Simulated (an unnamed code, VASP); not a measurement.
BN: VASP beside the unnamed code

The input INCAR:

```
SYSTEM = BN
PREC     = Accurate       ! precision mode
ENCUT    = 520            ! plane-wave cutoff, eV
EDIFF    = 1E-6           ! SCF threshold, eV
ISMEAR   = 0              ! smearing method
SIGMA    = 0.02           ! smearing width, eV
LREAL    = .FALSE.        ! projectors in reciprocal space
LASPH    = .TRUE.         ! aspherical terms in the spheres
NELM     = 120            ! most SCF steps
ALGO     = Normal         ! electronic algorithm
ISIF     = 2              ! what is computed and relaxed
LWAVE    = .FALSE.        ! write WAVECAR
LCHARG   = .FALSE.        ! write CHGCAR
LDIPOL   = .TRUE.       
IDIPOL   = 3            
DIPOL    = 0.5 0.5 0.500
GGA      = PE             ! functional
IVDW     = 12             ! dispersion correction
NBANDS   = 11             ! bands
GGA_COMPAT= .FALSE.      
NELMDL   = -8
```

Contents of KPOINTS:

```
Automatic mesh
0
G
  12 12 1
  0 0 0
```

Contents of POSCAR:

```
BN
1.0
    2.3200000000      0.0000000000      0.0000000000
   -1.1600000000      2.0091789368      0.0000000000
    0.0000000000      0.0000000000     28.0000000000
B N
1 1
Direct
    0.3333333333      0.6666666667      0.5000000000
    0.6666666667      0.3333333333      0.5000000000
```

Input for the unnamed code:

```yaml
crystal:
  lattice:
    - [2.32, 0.0, 0.0]
    - [-1.16, 2.0091789368, 0.0]
    - [0.0, 0.0, 28.0]
  atoms:
    - { symbol: B, position: [0.3333333333, 0.6666666667, 0.5] }
    - { symbol: "N", position: [0.6666666667, 0.3333333333, 0.5] }
  periodic: [true, true, false]
basis:
  ecutwfc: 420
kpoints:
  mp_grid: { grid: [12, 12, 1] }
hamiltonian:
  xc: pbe
  pseudopotentials: { kind: paw, paw: { folder: soft_1 } }
  dispersion: d3bj
scf:
  occupations: { method: gaussian, width: 0.02 }
output:
  forces: true
  stress: true
  eigenvalues: true
```

Alike in both runs: task single point; functional PBE; dispersion D3(BJ); k mesh 12 × 12 × 1; occupations gaussian, width 0.02 eV; no spin polarisation.

|  | VASP | unnamed code |
| --- | --- | --- |
| version | VASP 6.6.1 | unnamed code |
| potentials or method | VASP PAW PBE potentials, release 64 (B, N), cutoff 520 eV | scalar-relativistic, plane waves, PAW |
| valence electrons in the cell | 8 | 8 |

The unnamed code gave:

- gap on the k mesh at the Fermi level (eV): 4.35
- least direct gap on the mesh (eV): 5.26

Problem. Estimate VASP's values.

Solution. gap on the k mesh at the Fermi level (eV): 4.34; least direct gap on the mesh (eV): 5.26.

Time and hardware:

- unnamed code: 3 s of wall time on 1 thread of an Arm Neoverse V2, started by `dft run input.yaml --threads 1 --pin off --max-ram 3072MiB --backend cpu --events-out ev --progress --plain --runs-dir out`.

Each run was timed once on a shared host, so it is rough. A run may also have computed things that aren't shown. The unnamed code was a development build. These times show the scale of the cost.
